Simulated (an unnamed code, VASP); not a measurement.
# One calculation of MoSe2, two programs

```xyz
3
Lattice="3.2380 0.0000 0.0000 -1.6190 2.8042 0.0000 0.0000 0.0000 32.6833" Properties=species:S:1:pos:R:3 pbc="T T T"
Se    0.0000    1.8695   14.6953
Se    0.0000    1.8695   17.9873
Mo    0.0000    0.0000   16.3412
```

Alike in both runs: task single point; functional PBE; dispersion D3(BJ); k mesh 9 × 9 × 1; occupations gaussian, width 0.02 eV; no spin polarisation.

```csv
,VASP,unnamed code
version,VASP 6.6.1,unnamed code
potentials or method,"VASP PAW PBE potentials, release 64 (Se, Mo_sv), cutoff 400 eV","scalar-relativistic, plane waves, PAW"
valence electrons in the cell,26,46
```

The unnamed code gave:

* gap on the k mesh at the Fermi level (eV): 1.64
* least direct gap on the mesh (eV): 1.64
* rms of the force components (eV/Å): 0.373

Estimate VASP's values.

gap on the k mesh at the Fermi level (eV): 1.64; least direct gap on the mesh (eV): 1.64; rms of the force components (eV/Å): 0.396.

VASP's potentials hold 26 valence electrons a cell and the unnamed code's 46, so a difference there can come from the potentials and not from the codes. The unnamed code's warnings: structure snapped to symmetry.

Time and hardware:

- unnamed code: 10 s of wall time on 2 threads of an Arm Neoverse N1, started by `dft run input.yaml --threads 2 --pin off --max-ram 6144MiB --backend cpu --events-out ev --progress --plain --runs-dir out`.

Each time is that of a single run on a host shared with other jobs, which can slow it. A time includes anything else that the run computed. The unnamed code was a development build.
